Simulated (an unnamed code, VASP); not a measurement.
SiGe: VASP beside the unnamed code

```
CELL_PARAMETERS angstrom
3.90644 0.00000 0.00000
-1.95322 3.38307 0.00000
0.00000 0.00000 6.54453
ATOMIC_POSITIONS crystal
Ge 0.33333 0.66667 0.00122
Ge 0.66667 0.33333 0.50122
Si 0.33333 0.66667 0.37378
Si 0.66667 0.33333 0.87378
```

Change from the starting cell: uniaxial_z strain +1.5%.

Alike in both runs: task single point; functional HSE06; k mesh 6 × 6 × 4; no spin polarisation.

```csv
,VASP,unnamed code
version,VASP 6.6.1,unnamed code
potentials or method,"VASP PAW PBE potentials, release 64 (Ge_d, Si)","plane waves, PAW"
plane-wave cutoff (eV),520,420
occupations,"gaussian, width 0.01 eV",fixed
valence electrons in the cell,36,36
```

VASP gave:

* gap on the k mesh at the Fermi level (eV): 1.05
* pressure (GPa): -1.2
* traceless stress, the component that is largest in VASP (GPa): -1.80
* rms of the force components (eV/Å): 0.007

**Question.** Which values does the unnamed code return?

**Answer.** gap on the k mesh at the Fermi level (eV): 1.05; pressure (GPa): -1.0; traceless stress, the component that is largest in VASP (GPa): -1.79; rms of the force components (eV/Å): 0.005.

Atom by atom the forces differ by 0.002 eV/Å (rms over components). The unnamed code's warnings: stress exchange threshold loose, stress scf threshold loose.

How long it took:

- unnamed code: 124 s of wall time on 2 threads of an Arm Neoverse V2, started by `dft run input.yaml --threads 2 --pin off --max-ram 2211MiB --backend cpu --events-out ev --progress --plain --runs-dir out`.

Each run was timed once on a shared host, so it is rough. A run may also have computed things that aren't shown. The unnamed code was a development build.
